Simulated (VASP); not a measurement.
Runs of VASP 6.6.1 on MgS. The structure is cubic, space group Fm-3m (No. 225). The conventional cell has a = 5.203 Å, b = 5.203 Å, c = 5.203 Å, α = 90.00°, β = 90.00°, γ = 90.00°. Within 3.4 Å of Mg (site symmetry m-3m) lie 6 S at 2.60 Å. S (site symmetry m-3m) has 6 Mg at 2.60 Å within 3.4 Å. 

```tsv
level	potentials or basis	k mesh	cutoff (eV)	gap on the mesh (eV)	pressure (GPa)
r2SCAN	VASP PAW PBE potentials, release 64 (Mg, S)	4 × 4 × 4	660	3.41	(a)
PBEsol	VASP PAW PBE potentials, release 64 (Mg, S)	4 × 4 × 4	600	(b)	-0.7
LDA	VASP PAW LDA potentials, release 64 (Mg, S)	4 × 4 × 4	600	2.53	-3.4
PBE	VASP PAW PBE potentials, release 64 (Mg, S)	8 × 8 × 8	600	2.78	(c)
```

Alike in all rows: task single point; no spin polarisation; cell as given; smearing gaussian 0.01 eV.

Problem. Estimate the missing entries.

Solution. (a) -0.1; (b) 2.68; (c) 0.9.

Caveats: some runs use coarse meshes; the PAW data sets were made with another functional, which shifts forces and pressure a little (at least some runs).

A k mesh can miss the band edges.

Wall times with 2 atoms in the input: PBEsol single point, 8.1 s; LDA single point, 11 s; PBE single point, 12 s; r2SCAN single point, 28 s. They ran on one MPI rank of Intel Xeon (Emerald Rapids) or Intel Xeon 8481C. This isn't a like-for-like benchmark. The hosts were shared with other jobs, which can slow a run.
